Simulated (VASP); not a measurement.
# Yb3TlC (Pm-3m) in VASP: further runs

The runs below take Yb3TlC through single point, relaxation of cell and atoms, with PBE.

All numbers are computed with VASP 6.6.1; they aren't measurements. Logs are shortened: lines on timing, memory, paths and dates and some standing lists are left out, and cuts for length are marked.

## Step 1: The cell of the first run

The structure is cubic, space group Pm-3m (No. 221). The conventional cell has a = 4.933 Å, b = 4.933 Å, c = 4.933 Å, α = 90.00°, β = 90.00°, γ = 90.00°. Tl (site symmetry m-3m) has 12 Yb at 3.49 Å and 8 C at 4.27 Å within 4.6 Å. C (site symmetry m-3m) has 6 Yb at 2.47 Å within 3.3 Å. Within 3.3 Å of Yb (site symmetry 4/mmm) lie 2 C at 2.47 Å.

## Step 2: Single point, PBE

The input, INCAR:

```
PREC = Accurate ; ENCUT = 520
EDIFF = 1E-7 ; ISMEAR = -1
SIGMA = 0.1 ; LREAL = F
LASPH = T ; NELM = 100
ALGO = Normal ; ISIF = 2
LWAVE = F ; LCHARG = F
GGA = PE ; NBANDS = 52
```

The input, KPOINTS:

```
regular mesh
0
Gamma
  4 4 4
```

The input, POSCAR:

```
Yb3TlC
1.0
    4.9327240794      0.0000000000      0.0000000000
    0.0000000000      4.9327240794      0.0000000000
    0.0000000000      0.0000000000      4.9327240794
Tl C Yb
1 1 3
Direct
    0.0000000000      0.0000000000      0.0000000000
    0.5000000000      0.5000000000      0.5000000000
    0.5000000000      0.5000000000      0.0000000000
    0.0000000000      0.5000000000      0.5000000000
    0.5000000000      0.0000000000      0.5000000000
```

Potentials or basis: VASP PAW PBE potentials, release 64 (Tl_d, C, Yb).

On the command line:

```
cat potpaw_PBE.64/Tl_d/POTCAR potpaw_PBE.64/C/POTCAR potpaw_PBE.64/Yb/POTCAR > POTCAR
mpirun -np 1 vasp_std > vasp.out
```

OUTCAR:

```text
PREC = Accurate
   ENCUT = 520
   EDIFF = 1E-7
   ISMEAR = -1
   LREAL = F
   LASPH = T
   NELM = 100
   ISIF = 2
   GGA = PE

 ion  position               nearest neighbor table
   1  0.000  0.000  0.000-   3 3.49   4 3.49   5 3.49   4 3.49   5 3.49   3 3.49   4 3.49   4 3.49
                             3 3.49   5 3.49   5 3.49   3 3.49
   2  0.500  0.500  0.500-   3 2.47   4 2.47   5 2.47   3 2.47   5 2.47   4 2.47
   3  0.500  0.500  0.000-   2 2.47   2 2.47   4 3.49   5 3.49   1 3.49   4 3.49   5 3.49   1 3.49
                             5 3.49   5 3.49   1 3.49   4 3.49   4 3.49   1 3.49
   4  0.000  0.500  0.500-   2 2.47   2 2.47   3 3.49   5 3.49   1 3.49   3 3.49   1 3.49   5 3.49
                             1 3.49   1 3.49   3 3.49   5 3.49   3 3.49   5 3.49
   5  0.500  0.000  0.500-   2 2.47   2 2.47   3 3.49   4 3.49   1 3.49   3 3.49   1 3.49   3 3.49
                             4 3.49   3 3.49   1 3.49   4 3.49   1 3.49   4 3.49

  LATTYP: Found a simple cubic cell.
 ALAT       =     4.9327240794

  Lattice vectors:

 A1 = (   4.9327240794,   0.0000000000,   0.0000000000)
 A2 = (   0.0000000000,   4.9327240794,   0.0000000000)
 A3 = (   0.0000000000,   0.0000000000,   4.9327240794)

Analysis of symmetry for initial positions (statically):
=====================================================================
 Subroutine PRICEL returns:
 Original cell was already a primitive cell.

 Routine SETGRP: Setting up the symmetry group for a
 simple cubic supercell.

 Subroutine GETGRP returns: Found 48 space group operations
 (whereof 48 operations were pure point group operations)
 out of a pool of 48 trial point group operations.

The static configuration has the point symmetry O_h .

Analysis of symmetry for dynamics (positions and initial velocities):
=====================================================================
 Subroutine PRICEL returns:
 Original cell was already a primitive cell.

 Routine SETGRP: Setting up the symmetry group for a
 simple cubic supercell.

 Subroutine GETGRP returns: Found 48 space group operations
 (whereof 48 operations were pure point group operations)
 out of a pool of 48 trial point group operations.

The dynamic configuration has the point symmetry O_h .

 Subroutine INISYM returns: Found 48 space group operations
 (whereof 48 operations are pure point group operations),
 and found     1 'primitive' translations
[... 84 lines left out ...]
   ENCUT  =  520.0 eV  38.22 Ry    6.18 a.u.   9.17  9.17  9.17*2*pi/ulx,y,z
   NELM   =    100;   NELMIN=  2; NELMDL= -5     # of ELM steps
   EDIFF  = 0.1E-06   stopping-criterion for ELM
   LREAL  =      F    real-space projection
   EDIFFG = 0.1E-05   stopping-criterion for IOM
   NSW    =      0    number of steps for IOM
   IBRION =     -1    ionic relax: 0-MD 1-quasi-New 2-CG
   NFREE  =      0    steps in history (QN), initial steepest desc. (CG)
   ISIF   =      2    stress and relaxation
   ISYM   =      2    0-nonsym 1-usesym 2-fastsym
   POTIM  = 0.5000    time-step for ionic-motion
   TEBEG  =    0.0;   TEEND  =   0.0 temperature during run
   PSTRESS=    0.0 pullay stress
   NELECT =      89.0000    total number of electrons
   NUPDOWN=      -1.0000    fix difference up-down
   EMIN   =  10.00;   EMAX   =-10.00  energy-range for DOS
   EFERMI =   0.00;   METHOD = LEGACY
   ISMEAR =    -1;   SIGMA  =   0.10  broadening in eV -4-tet -1-fermi 0-gaus
   EFERMI_NEDOS =   21; number of points for ismear=-14 and -15
   IALGO  =     38    algorithm
   IMIX   =      4    mixing-type and parameters
     AMIX     =   0.40;   BMIX     =  1.00
     AMIX_MAG =   1.60;   BMIX_MAG =  1.00
  volume/ion in A,a.u.               =      24.00       161.99
  Fermi-wavevector in a.u.,A,eV,Ry     =   1.481783  2.800164 29.874061  2.195682
  Thomas-Fermi vector in A             =   2.595651
   LORBIT       =      0    0 simple, 1 ext, 2 COOP (PROOUT), +10 PAW based schemes
   GGA     = PE    functional components
   LHFCALC =     F    Hartree Fock is set to
   AEXX    =    0.0000 exact exchange contribution
   IVDW    =     0    specifies the selected vdW correction
   LEPSILON=     F    determine dielectric tensor
   LRPA    =     F    only Hartree local field effects (RPA)
 non-spin polarized calculation
  energy-cutoff  :      520.00
  volume of cell :      120.02
 maximum number of plane-waves:      3239
 NGX is ok and might be reduce to    40
   NGX = 19   NGY = 19   NGZ = 19

 number of electron      88.9999958 magnetization

 Free energy of the ion-electron system (eV)
  ---------------------------------------------------
  ext. energy  EPLUGINS =         0.00000000
  ---------------------------------------------------
  free energy    TOTEN  =       -23.18242884 eV

  energy without entropy =      -22.74000693  energy(sigma->0) =      -22.96121789

 E-fermi :   3.1590     XC(G=0): -10.5617

 val. band max:        3.1426561509   @ k =   0.5000   0.0000   0.0000
 cond. band min:       3.1699932971   @ k =   0.5000   0.5000   0.0000
 fundamental gap:      0.0273371462
 Fermi energy:         3.1590118922

 k-point     1 :       0.0000    0.0000    0.0000
  band No.  band energies     occupation
      1     -48.2737      2.00000
      2     -48.2357      2.00000
      3     -48.2357      2.00000
      4     -20.7332      2.00000
      5     -20.7332      2.00000
      6     -20.7332      2.00000
[... 539 lines left out ...]
     51       6.4351      0.00000
     52       6.4351      0.00000

------------------------ aborting loop because EDIFF is reached ----------------------------------------

  FORCE on cell =-STRESS in cart. coord.  units (eV):
  Direction    XX          YY          ZZ          XY          YZ          ZX
  --------------------------------------------------------------------------------------
  -------------------------------------------------------------------------------------
  Total       -0.2942547     -0.2942547     -0.2942547      0.0000000      0.0000000     -0.0000000
  in kB       -3.9280179     -3.9280179     -3.9280179      0.0000000      0.0000000     -0.0000000
  external PRESSURE =      -3.9280179 kB  Pullay stress =       0.0000000 kB

 VOLUME and BASIS-vectors are now :
 -----------------------------------------------------------------------------
  energy-cutoff  :      520.00
  volume of cell :      120.02
      direct lattice vectors                 reciprocal lattice vectors
     4.932724079  0.000000000  0.000000000     0.202727739  0.000000000  0.000000000
     0.000000000  4.932724079  0.000000000     0.000000000  0.202727739  0.000000000
     0.000000000  0.000000000  4.932724079     0.000000000  0.000000000  0.202727739

 POSITION                                       TOTAL-FORCE (eV/Angst)
 -----------------------------------------------------------------------------------
      0.00000      0.00000      0.00000         0.000000      0.000000      0.000000
      2.46636      2.46636      2.46636         0.000000      0.000000      0.000000
      2.46636      2.46636      0.00000         0.000000      0.000000      0.000000
      0.00000      2.46636      2.46636         0.000000      0.000000      0.000000
      2.46636      0.00000      2.46636         0.000000      0.000000      0.000000
 -----------------------------------------------------------------------------------
    total drift:                               -0.000000     -0.000000     -0.000000

  FREE ENERGIE OF THE ION-ELECTRON SYSTEM (eV)
  ---------------------------------------------------
  free  energy   TOTEN  =       -23.1824288436 eV

  energy  without entropy=      -22.7400069266  energy(sigma->0) =      -22.96121789
```

Run time: 4.5 min. Hardware: 1 thread of Intel Xeon Platinum 8259CL at 2.50GHz (Skylake/Cascade Lake), shared host; peak memory 0.28 GiB.

Results:

| Quantity | Value |
| --- | --- |
| Free energy | -23.1824 eV |
| Pressure | -0.4 GPa |

Levels at points of the mesh, in eV from the Fermi level:
```
           k point  band 41  band 42  band 43  band 44  band 45  band 46  band 47  band 48  band 49  band 50
(0.00, 0.00, 0.00)     0.11     0.11     0.11     0.20     0.20     1.09     1.09     1.09     2.26     2.26
(0.50, 0.00, 0.00)    -0.46    -0.29    -0.02    -0.02     0.11     0.11     1.51     1.71     2.92     3.01
(0.50, 0.50, 0.00)    -0.46    -0.46    -0.41    -0.25    -0.25     0.01     2.16     2.75     2.75     2.90
(0.50, 0.50, 0.50)    -0.45    -0.45    -0.42    -0.21    -0.21    -0.21     2.18     2.18     2.18     3.28
```

Caveat: spin-orbit coupling is left out, which moves the levels of the heavy elements; without U or exact exchange the f levels are misplaced, which can close gaps and shift moments and volumes.

## Step 3: Relaxation of cell and atoms, PBE

The input, INCAR:

```
SYSTEM = Yb3TlC
  PREC = Accurate
  ENCUT = 600
  EDIFF = 1E-6
  ISMEAR = -1
  SIGMA = 0.1
  LREAL = .FALSE.
  LASPH = .TRUE.
  NELM = 100
  ALGO = Normal
  ISIF = 3
  LWAVE = .FALSE.
  LCHARG = .FALSE.
  GGA = PE
  IBRION = 2
  NSW = 80
  EDIFFG = -0.03
```

The input, KPOINTS:

```
regular mesh
0
G
  4 4 4
  0 0 0
```

POSCAR is that of step 2.

Potentials or basis: VASP PAW PBE potentials, release 64 (Tl_d, C, Yb).

On the command line:

```
cat potpaw_PBE.64/Tl_d/POTCAR potpaw_PBE.64/C/POTCAR potpaw_PBE.64/Yb/POTCAR > POTCAR
mpirun -np 1 vasp_std > vasp.out
```

Run time: 12 min. Hardware: 1 thread of Intel Xeon Platinum 8259CL at 2.50GHz (Skylake/Cascade Lake), shared host; peak memory 0.3 GiB.

The run converged. Its results:

```
Free energy                            : -23.1833 eV
Relaxed volume                         : 23.90 Å³/atom
Relaxed cell                           : a = 4.925 Å, b = 4.925 Å, c = 4.925 Å, α = 90.00°, β = 90.00°, γ = 90.00°
Space group after relaxing (to 0.05 Å) : Pm-3m (No. 221)
Energy gained by relaxing              : -0.1 meV/atom
Ionic steps                            : 3
Pressure after relaxing                : 0.0 GPa
```

Step by step:
| step | energy change (eV) | largest force (eV/Å) | pressure (GPa) | volume (Å³) |
| --- | --- | --- | --- | --- |
| 1 | 0.0000 | 0.0000 | -0.51 | 120.02 |
| 2 | 0.0020 | 0.0000 | 1.36 | 118.71 |
| 3 | 0.0003 | 0.0000 | -0.01 | 119.48 |

Final structure:
```xyz
5
Lattice="4.9253 0.0000 0.0000 0.0000 4.9253 0.0000 0.0000 0.0000 4.9253" Properties=species:S:1:pos:R:3 pbc="T T T"
Tl    0.0000    0.0000    0.0000
C     2.4626    2.4626    2.4626
Yb    2.4626    2.4626    0.0000
Yb    0.0000    2.4626    2.4626
Yb    2.4626    0.0000    2.4626
```

Levels at points of the mesh, in eV from the Fermi level:
| k point | band 43 | band 44 | band 45 | band 46 | band 47 | band 48 |
| --- | --- | --- | --- | --- | --- | --- |
| (0.00, 0.00, 0.00) | 0.12 | 0.20 | 0.20 | 1.09 | 1.09 | 1.09 |
| (0.50, 0.00, 0.00) | -0.01 | -0.01 | 0.11 | 0.11 | 1.50 | 1.72 |
| (0.50, 0.50, 0.00) | -0.41 | -0.25 | -0.25 | 0.01 | 2.17 | 2.75 |
| (0.50, 0.50, 0.50) | -0.42 | -0.21 | -0.21 | -0.21 | 2.18 | 2.18 |

Caveat: spin-orbit coupling is left out, which moves the levels of the heavy elements; without U or exact exchange the f levels are misplaced, which can close gaps and shift moments and volumes. Spin polarisation is off, so any magnetic state and its effect on volume and gap are missing.

## Step 4: Single point, PBE

This run uses another cell than the first one, of 24.48 Å³/atom, 1.020 times its volume.

The input, INCAR:

```
SYSTEM = Yb3TlC
  ALGO = Normal
  EDIFF = 1E-6
  ENCUT = 520
  GGA = PE
  ISIF = 2
  ISMEAR = -1
  LASPH = .TRUE.
  LCHARG = .FALSE.
  LREAL = .FALSE.
  LWAVE = .FALSE.
  NBANDS = 52
  NELM = 100
  PREC = Accurate
  SIGMA = 0.1
```

The input, KPOINTS:

```
k-points
0
G
  4 4 4
  0 0 0
```

Changes to POSCAR since step 3:

```diff
@@ -2,5 +2,5 @@
 1.0
-    4.9327240794      0.0000000000      0.0000000000
-    0.0000000000      4.9327240794      0.0000000000
-    0.0000000000      0.0000000000      4.9327240794
+    4.9653920784      0.0000000000      0.0000000000
+    0.0000000000      4.9653920784      0.0000000000
+    0.0000000000      0.0000000000      4.9653920784
 Tl C Yb
```

On the command line:

```
cat potpaw_PBE.64/Tl_d/POTCAR potpaw_PBE.64/C/POTCAR potpaw_PBE.64/Yb/POTCAR > POTCAR
mpirun -np 1 vasp_std > vasp.out
```

Wall time 4.4 min (1 thread of Intel Xeon Platinum 8259CL at 2.50GHz (Skylake/Cascade Lake), shared host); peak memory 0.28 GiB.

It converged, with:

```yaml
Free_energy: -23.1754 eV
Pressure: -0.5 GPa
```

Levels at points of the mesh, in eV from the Fermi level:
```tsv
k point	band 41	band 42	band 43	band 44	band 45	band 46	band 47	band 48	band 49	band 50
(0.00, 0.00, 0.00)	0.09	0.09	0.09	0.21	0.21	1.12	1.12	1.12	2.22	2.22
(0.50, 0.00, 0.00)	-0.46	-0.29	-0.03	-0.03	0.11	0.11	1.53	1.70	2.90	2.91
(0.50, 0.50, 0.00)	-0.46	-0.45	-0.41	-0.25	-0.25	0.02	2.08	2.72	2.72	2.88
(0.50, 0.50, 0.50)	-0.45	-0.45	-0.42	-0.22	-0.22	-0.22	2.15	2.15	2.15	3.26
```

Caveat: spin-orbit coupling is left out, which moves the levels of the heavy elements; without U or exact exchange the f levels are misplaced, which can close gaps and shift moments and volumes.

## Step 5: Summary

```tsv
task	cell	cutoff (eV)	gap on the mesh (eV)	pressure (GPa)
single point	a = 4.933 Å, 5 atoms	520	none	-0.4
relaxation of cell and atoms	relaxed from a = 4.933 Å, 5 atoms	600	none	0.0
single point	a = 4.965 Å, 5 atoms	520	none	-0.5
```

Alike in all rows: level PBE; potentials or basis VASP PAW PBE potentials, release 64 (Tl_d, C, Yb); no spin polarisation; k mesh 4 × 4 × 4; smearing fermi-dirac 0.1 eV.

Caveats: spin-orbit coupling is left out, which moves the levels of the heavy elements; without U or exact exchange the f levels are misplaced, which can close gaps and shift moments and volumes.

Total energies depend on the potentials used, so only differences within one code and one set of settings carry meaning.
